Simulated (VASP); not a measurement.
# WSe2 in VASP: single point with HSE06

Aim: the single point of WSe2 with HSE06.

Program: VASP 6.6.1. These are calculated values, not measurements. Logs are shortened: lines on timing, memory, paths and dates and some standing lists are left out, and cuts for length are marked.

### 1 The cell of the first run

The cell holds a slab with vacuum, 3 atoms: a = 3.268 Å, b = 3.268 Å, c = 24.680 Å, α = 90.00°, β = 90.00°, γ = 120.00°.

### 2 Single point, HSE06

Input file POSCAR:

```
WSe2
1.0
    3.2678454679      0.0000000000      0.0000000000
   -1.6339227340      2.8300371909      0.0000000000
    0.0000000000      0.0000000000     24.6800000000
Se W
2 1
Direct
    0.6666666667      0.3333333333      0.3120693011
    0.6666666667      0.3333333333      0.4474664611
    0.3333333333      0.6666666667      0.3798825136
```

Input file INCAR.step1:

```
  ALGO = Normal
  DIPOL = 0.5 0.5 0.380
  EDIFF = 1E-5
  ENCUT = 400
  GGA = PE
  GGA_COMPAT = F
  IDIPOL = 3
  ISIF = 2
  ISMEAR = 0
  LASPH = T
  LCHARG = F
  LDIPOL = T
  LREAL = F
  LWAVE = T
  NBANDS = 20
  NELM = 120
  NELMDL = -8
  PREC = Accurate
  SIGMA = 0.04
```

Input file INCAR.step2:

```
  ALGO = Normal
  DIPOL = 0.5 0.5 0.380
  EDIFF = 1E-6
  ENCUT = 400
  GGA = PE
  GGA_COMPAT = F
  HFSCREEN = 0.2079
  IDIPOL = 3
  ISIF = 2
  ISMEAR = 0
  ISTART = 1
  LASPH = T
  LCHARG = F
  LDIPOL = T
  LHFCALC = T
  LREAL = F
  LWAVE = F
  NBANDS = 20
  NELM = 120
  PREC = Accurate
  PRECFOCK = Normal
  SIGMA = 0.04
```

Input file KPOINTS:

```
k-points
0
Gamma
  6 6 1
```

Potentials or basis: VASP PAW PBE potentials, release 64 (Se, W_sv).

Launch:

```bash
> cat potpaw_PBE.64/Se/POTCAR potpaw_PBE.64/W_sv/POTCAR > POTCAR
> cp INCAR.step1 INCAR
> mpirun -np 1 vasp_std > vasp.out
> cp INCAR.step2 INCAR
> mpirun -np 1 vasp_std > vasp.out
```

OUTCAR:

```text
EDIFF = 1E-6
   ENCUT = 400
   GGA = PE
   HFSCREEN = 0.2079
   ISIF = 2
   ISMEAR = 0
   ISTART = 1
   LASPH = T
   LHFCALC = T
   LREAL = F
   NELM = 120
   PREC = Accurate
   PRECFOCK = Normal

 ion  position               nearest neighbor table
   1  0.667  0.333  0.312-   3 2.52   3 2.52   3 2.52
   2  0.667  0.333  0.447-   3 2.52   3 2.52   3 2.52
   3  0.333  0.667  0.380-   2 2.52   2 2.52   2 2.52   1 2.52   1 2.52   1 2.52

  LATTYP: Found a hexagonal cell.
 ALAT       =     3.2678454679
 C/A-ratio  =     7.5523767089

  Lattice vectors:

 A1 = (   3.2678454679,   0.0000000000,   0.0000000000)
 A2 = (  -1.6339227340,   2.8300371909,   0.0000000000)
 A3 = (   0.0000000000,   0.0000000000,  24.6800000000)

Analysis of symmetry for initial positions (statically):
=====================================================================
 Subroutine PRICEL returns:
 Original cell was already a primitive cell.

 Routine SETGRP: Setting up the symmetry group for a
 hexagonal supercell.

 Subroutine GETGRP returns: Found  6 space group operations
 (whereof  6 operations were pure point group operations)
 out of a pool of 24 trial point group operations.

The static configuration has the point symmetry C_3v.

Analysis of symmetry for dynamics (positions and initial velocities):
=====================================================================
 Subroutine PRICEL returns:
 Original cell was already a primitive cell.

 Routine SETGRP: Setting up the symmetry group for a
 hexagonal supercell.

 Subroutine GETGRP returns: Found  6 space group operations
 (whereof  6 operations were pure point group operations)
 out of a pool of 24 trial point group operations.

The dynamic configuration has the point symmetry C_3v.

 Subroutine INISYM returns: Found  6 space group operations
 (whereof  6 operations are pure point group operations),
 and found     1 'primitive' translations

----------------------------------------------------------------------------------------

                                     Primitive cell

  volume of cell :     228.2437

  direct lattice vectors                    reciprocal lattice vectors
     3.267845468  0.000000000  0.000000000     0.306012022  0.176676123  0.000000000
    -1.633922734  2.830037191  0.000000000     0.000000000  0.353352247  0.000000000
     0.000000000  0.000000000 24.680000000     0.000000000  0.000000000  0.040518639

  length of vectors
     3.267845468  3.267845468 24.680000000     0.353352247  0.353352247  0.040518639

[... 79 lines left out ...]
   ISMEAR =     0;   SIGMA  =   0.04  broadening in eV -4-tet -1-fermi 0-gaus
   EFERMI_NEDOS =   21; number of points for ismear=-14 and -15
   IALGO  =     38    algorithm
   IMIX   =      1    mixing-type and parameters
     AMIX     =   0.40;   BMIX     =  1.00
     AMIX_MAG =   1.60;   BMIX_MAG =  1.00
  volume/ion in A,a.u.               =      76.08       513.42
  Fermi-wavevector in a.u.,A,eV,Ry     =   0.793596  1.499680  8.568884  0.629795
  Thomas-Fermi vector in A             =   1.899563
   LORBIT       =      0    0 simple, 1 ext, 2 COOP (PROOUT), +10 PAW based schemes
   GGA     = PE    functional components
   LHFCALC =     T    Hartree Fock is set to
   PRECFOCK=normal    Normal, Fast or Accurate (Low or Medium for compatibility)
   ENCUT4O =  -1.0   cutoff for four orbital integrals eV
   NKREDX  =     1    reduce k-point grid by
   NKREDY  =     1    reduce k-point grid by
   NKREDZ  =     1    reduce k-point grid by
   AEXX    =    0.2500 exact exchange contribution
   HFSCREEN=    0.2079 screening length (either q_TF or 0.3 A-1)
   HFSCREENC=   0.2079 screening length for correlation (either q_TF or 0.3 A-1)
   ENCUTFOCK=  -1.0 apply spherical cutoff to Coloumb kernel
   IVDW    =     0    specifies the selected vdW correction
   LEPSILON=     F    determine dielectric tensor
   LRPA    =     F    only Hartree local field effects (RPA)
 non-spin polarized calculation
 Gauss-broadening in eV      SIGMA  =   0.04
  energy-cutoff  :      400.00
  volume of cell :      228.24
 maximum number of plane-waves:      4197
 NGX is ok and might be reduce to    24
  NGX = 16; NGY = 16; NGZ =126

 number of electron      25.9999996 magnetization

 dipolmoment           0.000000      0.000000      0.000252 electrons x Angstroem

 Free energy of the ion-electron system (eV)
  ---------------------------------------------------
  ext. energy  EPLUGINS =         0.00000000
  ---------------------------------------------------
  free energy    TOTEN  =       -25.78251074 eV

  energy without entropy =      -25.78251074  energy(sigma->0) =      -25.78251074

 E-fermi :  -2.3237     XC(G=0):  -2.6941

 val. band max:       -2.5218757532   @ k =   0.3333   0.3333   0.0000
 cond. band min:      -0.3447334933   @ k =   0.3333   0.3333   0.0000
 fundamental gap:      2.1771422599
 Fermi energy:        -2.3237099788

 k-point     1 :       0.0000    0.0000    0.0000
  band No.  band energies     occupation
      1     -80.5562      2.00000
      2     -43.3638      2.00000
      3     -43.1780      2.00000
      4     -43.1780      2.00000
      5     -18.9856      2.00000
      6     -17.5319      2.00000
[... 150 lines left out ...]
     19       4.7833      0.00000
     20       6.9359      0.00000

------------------------ aborting loop because EDIFF is reached ----------------------------------------

 vacuum level on the upper side and lower side of the slab       (xc-potential included)         0.004        -0.001

  FORCE on cell =-STRESS in cart. coord.  units (eV):
  Direction    XX          YY          ZZ          XY          YZ          ZX
  --------------------------------------------------------------------------------------
  -------------------------------------------------------------------------------------
  Total        0.3699644      0.3699644     -0.3212150     -0.0000000      0.0000000     -0.0000000
  in kB        2.5969984      2.5969984     -2.2547980     -0.0000000      0.0000000     -0.0000000
  external PRESSURE =       0.9797329 kB  Pullay stress =       0.0000000 kB

 VOLUME and BASIS-vectors are now :
 -----------------------------------------------------------------------------
  energy-cutoff  :      400.00
  volume of cell :      228.24
      direct lattice vectors                 reciprocal lattice vectors
     3.267845468  0.000000000  0.000000000     0.306012022  0.176676123  0.000000000
    -1.633922734  2.830037191  0.000000000     0.000000000  0.353352247  0.000000000
     0.000000000  0.000000000 24.680000000     0.000000000  0.000000000  0.040518639

 POSITION                                       TOTAL-FORCE (eV/Angst)
 -----------------------------------------------------------------------------------
      1.63392      0.94335      7.70187         0.000000      0.000000      0.132716
      1.63392      0.94335     11.04347         0.000000      0.000000     -0.042383
     -0.00000      1.88669      9.37550        -0.000000      0.000000     -0.090333
 -----------------------------------------------------------------------------------
    total drift:                               -0.000047      0.000022      0.000133

  FREE ENERGIE OF THE ION-ELECTRON SYSTEM (eV)
  ---------------------------------------------------
  free  energy   TOTEN  =       -25.7825107383 eV

  energy  without entropy=      -25.7825107383  energy(sigma->0) =      -25.78251074

 vacuum level on the upper side and lower side of the slab         2.941         2.937
```

OUTCAR.step1:

```text
EDIFF = 1E-5
   ENCUT = 400
   GGA = PE
   ISIF = 2
   ISMEAR = 0
   LASPH = T
   LREAL = F
[... 374 lines left out ...]
      1.63392      0.94335     11.04347        -0.000000     -0.000000      0.579043
     -0.00000      1.88669      9.37550         0.000000      0.000000     -0.087038
 -----------------------------------------------------------------------------------
    total drift:                                0.000000     -0.000000      0.000082

  FREE ENERGIE OF THE ION-ELECTRON SYSTEM (eV)
  ---------------------------------------------------
  free  energy   TOTEN  =       -21.5809638867 eV

  energy  without entropy=      -21.5809638867  energy(sigma->0) =      -21.58096389

 vacuum level on the upper side and lower side of the slab         2.933         2.928
```

OSZICAR.step1:

```text
N       E                     dE             d eps       ncg     rms          rms(c)
DAV:   1     0.154217508965E+03    0.15422E+03   -0.11805E+04   336   0.825E+02
DAV:   2    -0.103205463446E+02   -0.16454E+03   -0.16115E+03   384   0.209E+02
DAV:   3    -0.223515197832E+02   -0.12031E+02   -0.11969E+02   388   0.570E+01
[... 14 lines left out ...]
DAV:  18    -0.215807934887E+02   -0.58194E-04   -0.98452E-06   256   0.145E-02    0.534E-03
DAV:  19    -0.215808944480E+02   -0.10096E-03   -0.62192E-06   300   0.793E-03    0.666E-03
DAV:  20    -0.215809211096E+02   -0.26662E-04   -0.54918E-07   244   0.320E-03    0.327E-03
DAV:  21    -0.215809592527E+02   -0.38143E-04   -0.17526E-06   272   0.308E-03    0.143E-03
DAV:  22    -0.215809638867E+02   -0.46340E-05   -0.73020E-08   196   0.109E-03
   1 F= -.21580964E+02 E0= -.21580964E+02  d E =-.758437E-54
```

Wall time 11 min (1 thread of Intel Xeon Platinum 8375C at 2.90GHz (Ice Lake), shared host); peak memory 0.43 GiB.

Results:

* Free energy: -25.7825 eV
* Largest force: 0.133 eV/Å
* Band gap on the k mesh: 2.18 eV

Forces on the atoms (eV/Å):
```
Se   0.000  0.000  0.133
Se   0.000  0.000 -0.042
W    0.000  0.000 -0.090
```

Levels at points of the mesh, in eV from the valence-band top:
```tsv
k point	band 9	band 10	band 11	band 12	band 13	band 14	band 15	band 16	band 17	band 18
(0.00, 0.00, 0.00)	-2.73	-2.60	-1.36	-1.36	-0.47	3.72	3.72	3.91	3.91	4.97
(0.50, 0.00, 0.00)	-4.83	-3.43	-2.56	-1.23	-1.07	3.16	3.53	4.55	5.31	5.37
```

Caveat: the PAW data sets were made with another functional, which shifts forces and pressure a little; spin-orbit coupling is left out, which moves the levels of the heavy elements.
